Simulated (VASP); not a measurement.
# Al2GaAs3 (I-4m2) in VASP: relaxation of cell and atoms with PBE

Aim: the relaxation of cell and atoms of Al2GaAs3 with PBE.

Everything below comes from runs of VASP 6.6.1. Logs are shortened: lines on timing, memory, paths and dates and some standing lists are left out, and cuts for length are marked.

## Step 1: The cell of the first run

Symmetry: I-4m2, No. 119, tetragonal system. Conventional cell: a = 4.058 Å, b = 4.058 Å, c = 17.158 Å, α = 90.00°, β = 90.00°, γ = 90.00°. Within 3.3 Å of Al (site symmetry 2mm) lie 4 As at 2.48 Å. Ga (site symmetry -4m2) has 4 As at 2.49 Å within 3.3 Å. As (site symmetry 2mm) has 2 Al at 2.48 Å and 2 Ga at 2.49 Å within 3.3 Å. Within 3.3 Å of As (site symmetry -4m2) lie 4 Al at 2.48 Å.

## Step 2: Relaxation of cell and atoms, PBE

Contents of INCAR:

```
SYSTEM = Al2GaAs3
PREC = Accurate ; ENCUT = 500
EDIFF = 1E-7 ; ISMEAR = 0
SIGMA = 0.02 ; LREAL = .False.
LASPH = .True. ; NELM = 120
ALGO = Normal ; ISIF = 3
LWAVE = .False. ; LCHARG = .False.
GGA = PE ; IBRION = 2
NSW = 100 ; EDIFFG = -0.01
GGA_COMPAT = .False. ; NELMIN = 4
```

Contents of KPOINTS:

```
Automatic mesh
0
Gamma
  10 10 10
  0 0 0
```

Contents of POSCAR:

```
Al2GaAs3
1.0
   -2.0291832053      2.0291832053      8.5791275254
    2.0291832053     -2.0291832053      8.5791275254
    2.0291832053      2.0291832053     -8.5791275254
Al Ga As
2 1 3
Direct
    0.8332194191      0.8332194191      0.0000000000
    0.1667805809      0.1667805809      0.0000000000
    0.5000000000      0.5000000000      0.0000000000
    0.5839112203      0.0839112203      0.5000000000
    0.2500000000      0.7500000000      0.5000000000
    0.9160887797      0.4160887797      0.5000000000
```

Potentials or basis: VASP PAW PBE potentials, release 64 (Al, Ga_d, As).

On the command line:

```console
$ cat potpaw_PBE.64/Al/POTCAR potpaw_PBE.64/Ga_d/POTCAR potpaw_PBE.64/As/POTCAR > POTCAR
$ mpirun -np 1 vasp_std > vasp.out
```

OUTCAR:

```text
SYSTEM = Al2GaAs3
   PREC = Accurate
   ENCUT = 500
   EDIFF = 1E-7
   ISMEAR = 0
   LREAL = .False.
   LASPH = .True.
   NELM = 120
   ISIF = 3
   GGA = PE
   IBRION = 2
   NSW = 100
   EDIFFG = -0.01
   NELMIN = 4

 ion  position               nearest neighbor table
   1  0.833  0.833  0.000-   6 2.48   6 2.48   5 2.48   5 2.48
   2  0.167  0.167  0.000-   4 2.48   4 2.48   5 2.48   5 2.48
   3  0.500  0.500  0.000-   4 2.49   6 2.49   4 2.49   6 2.49
   4  0.584  0.084  0.500-   2 2.48   2 2.48   3 2.49   3 2.49
   5  0.250  0.750  0.500-   2 2.48   1 2.48   1 2.48   2 2.48
   6  0.916  0.416  0.500-   1 2.48   1 2.48   3 2.49   3 2.49

  LATTYP: Found a body centered tetragonal cell.
 ALAT       =     4.0583664106
 C/A-ratio  =     4.2278723296

  Lattice vectors:

 A1 = (  -2.0291832053,   2.0291832053,   8.5791275254)
 A2 = (   2.0291832053,  -2.0291832053,   8.5791275254)
 A3 = (   2.0291832053,   2.0291832053,  -8.5791275254)

Analysis of symmetry for initial positions (statically):
=====================================================================
 Subroutine PRICEL returns:
 Original cell was already a primitive cell.

 Routine SETGRP: Setting up the symmetry group for a
 body centered tetragonal supercell.

 Subroutine GETGRP returns: Found  8 space group operations
 (whereof  8 operations were pure point group operations)
 out of a pool of 16 trial point group operations.

The static configuration has the point symmetry D_2d.

Analysis of symmetry for dynamics (positions and initial velocities):
=====================================================================
 Subroutine PRICEL returns:
 Original cell was already a primitive cell.

 Routine SETGRP: Setting up the symmetry group for a
 body centered tetragonal supercell.

 Subroutine GETGRP returns: Found  8 space group operations
 (whereof  8 operations were pure point group operations)
 out of a pool of 16 trial point group operations.

The dynamic configuration has the point symmetry D_2d.

 Subroutine INISYM returns: Found  8 space group operations
 (whereof  8 operations are pure point group operations),
 and found     1 'primitive' translations

----------------------------------------------------------------------------------------

                                     Primitive cell

[... 98 lines left out ...]
   EDIFF  = 0.1E-06   stopping-criterion for ELM
   LREAL  =      F    real-space projection
   EDIFFG = -.1E-01   stopping-criterion for IOM
   NSW    =    100    number of steps for IOM
   IBRION =      2    ionic relax: 0-MD 1-quasi-New 2-CG
   NFREE  =      1    steps in history (QN), initial steepest desc. (CG)
   ISIF   =      3    stress and relaxation
   ISYM   =      2    0-nonsym 1-usesym 2-fastsym
   POTIM  = 0.5000    time-step for ionic-motion
   TEBEG  =    0.0;   TEEND  =   0.0 temperature during run
   PSTRESS=    0.0 pullay stress
   NELECT =      34.0000    total number of electrons
   NUPDOWN=      -1.0000    fix difference up-down
   EMIN   =  10.00;   EMAX   =-10.00  energy-range for DOS
   EFERMI =   0.00;   METHOD = LEGACY
   ISMEAR =     0;   SIGMA  =   0.02  broadening in eV -4-tet -1-fermi 0-gaus
   EFERMI_NEDOS =   21; number of points for ismear=-14 and -15
   IALGO  =     38    algorithm
   IMIX   =      4    mixing-type and parameters
     AMIX     =   0.40;   BMIX     =  1.00
     AMIX_MAG =   1.60;   BMIX_MAG =  1.00
  volume/ion in A,a.u.               =      23.55       158.92
  Fermi-wavevector in a.u.,A,eV,Ry     =   1.018246  1.924205 14.106852  1.036824
  Thomas-Fermi vector in A             =   2.151692
   LORBIT       =      0    0 simple, 1 ext, 2 COOP (PROOUT), +10 PAW based schemes
   GGA     = PE    functional components
   LHFCALC =     F    Hartree Fock is set to
   AEXX    =    0.0000 exact exchange contribution
   IVDW    =     0    specifies the selected vdW correction
   LEPSILON=     F    determine dielectric tensor
   LRPA    =     F    only Hartree local field effects (RPA)
 conjugate gradient relaxation of ions
 non-spin polarized calculation
 Gauss-broadening in eV      SIGMA  =   0.02
  energy-cutoff  :      500.00
  volume of cell :      141.30
 maximum number of plane-waves:      3671
 NGX is ok and might be reduce to    70

--------------------------------------- Ionic step        1  -------------------------------------------

 number of electron      33.9999996 magnetization

 Free energy of the ion-electron system (eV)
  ---------------------------------------------------
  ext. energy  EPLUGINS =         0.00000000
  ---------------------------------------------------
  free energy    TOTEN  =       -27.03867708 eV

  energy without entropy =      -27.03867708  energy(sigma->0) =      -27.03867708

------------------------ aborting loop because EDIFF is reached ----------------------------------------

  FORCE on cell =-STRESS in cart. coord.  units (eV):
  Direction    XX          YY          ZZ          XY          YZ          ZX
  --------------------------------------------------------------------------------------
  -------------------------------------------------------------------------------------
  Total        0.1470514      0.1470514      0.2688293      0.0000000      0.0000000      0.0000000
  in kB        1.6673779      1.6673779      3.0481864      0.0000000      0.0000000      0.0000000
  external PRESSURE =       2.1276474 kB  Pullay stress =       0.0000000 kB
[... 67 lines left out ...]
--------------------------------------- Ionic step        3  -------------------------------------------

 number of electron      33.9999996 magnetization

 Free energy of the ion-electron system (eV)
  ---------------------------------------------------
  ext. energy  EPLUGINS =         0.00000000
  ---------------------------------------------------
  free energy    TOTEN  =       -27.03902137 eV

  energy without entropy =      -27.03902137  energy(sigma->0) =      -27.03902137

 E-fermi :   3.6528     XC(G=0):  -9.0508

 val. band max:        3.5311567432   @ k =   0.0000   0.0000   0.0000
 cond. band min:       4.6313642485   @ k =   0.0000   0.0000   0.0000
 fundamental gap:      1.1002075054
 Fermi energy:         3.6528387254

 k-point     1 :       0.0000    0.0000    0.0000
  band No.  band energies     occupation
      1     -10.9866      2.00000
      2     -10.9201      2.00000
      3     -10.9201      2.00000
      4     -10.8830      2.00000
      5     -10.8671      2.00000
      6      -8.3704      2.00000
[... 565 lines left out ...]
     20       7.1301      0.00000
     21       7.4171      0.00000

 [... further k-points ...]
[... 5 lines left out ...]
  --------------------------------------------------------------------------------------
  -------------------------------------------------------------------------------------
  Total       -0.0423146     -0.0423146      0.0448073      0.0000000      0.0000000      0.0000000
  in kB       -0.4781661     -0.4781661      0.5063345      0.0000000      0.0000000      0.0000000
  external PRESSURE =      -0.1499992 kB  Pullay stress =       0.0000000 kB
[... 21 lines left out ...]
  FREE ENERGIE OF THE ION-ELECTRON SYSTEM (eV)
  ---------------------------------------------------
  free  energy   TOTEN  =       -27.0390213696 eV

  energy  without entropy=      -27.0390213696  energy(sigma->0) =      -27.03902137

 reached required accuracy - stopping structural energy minimisation
```

Run time: 50 min. Hardware: 1 thread of Oxide Virtual Turin-like, shared host; peak memory 0.91 GiB.

What came out:

| Quantity | Value |
| --- | --- |
| Free energy | -27.0390 eV |
| Relaxed volume | 23.63 Å³/atom |
| Relaxed cell | a = 9.060 Å, b = 9.060 Å, c = 9.060 Å, α = 154.09°, β = 154.09°, γ = 36.96° |
| Space group after relaxing (to 0.1 Å) | I-4m2 (No. 119) |
| Energy gained by relaxing | 0.1 meV/atom |
| Ionic steps | 3 |
| Pressure after relaxing | 0.0 GPa |
| Band gap on the k mesh | 1.10 eV |

The path:
```tsv
step	energy change (eV)	largest force (eV/Å)	pressure (GPa)	volume (Å³)
1	0.0000	0.0012	0.21	141.30
2	-0.0003	0.0017	-0.08	141.94
3	-0.0003	0.0016	-0.01	141.78
```

Final structure:
```yaml
crystal:
  lattice:
    - [-2.03099, 2.03099, 8.59306]
    - [2.03099, -2.03099, 8.59306]
    - [2.03099, 2.03099, -8.59306]
  atoms:
    - { symbol: Al, position: [0.83322, 0.83322, 0.00000] }
    - { symbol: Al, position: [0.16678, 0.16678, 0.00000] }
    - { symbol: Ga, position: [0.50000, 0.50000, 0.00000] }
    - { symbol: As, position: [0.58391, 0.08391, 0.50000] }
    - { symbol: As, position: [0.25000, 0.75000, 0.50000] }
    - { symbol: As, position: [0.91609, 0.41609, 0.50000] }
```

Levels at points of the mesh, in eV from the valence-band top:
```
           k point  band 15  band 16  band 17  band 18  band 19  band 20
(0.00, 0.00, 0.00)    -0.01     0.00     0.00     1.10     1.84     2.06
(0.50, 0.00, 0.00)    -0.96    -0.88    -0.84     1.54     2.84     3.01
(0.50, 0.50, 0.00)    -2.70    -2.22    -2.22     1.51     2.01     3.10
(0.50, 0.50, 0.50)    -0.91    -0.72    -0.72     1.51     1.98     2.82
```

A k mesh can miss the band edges.
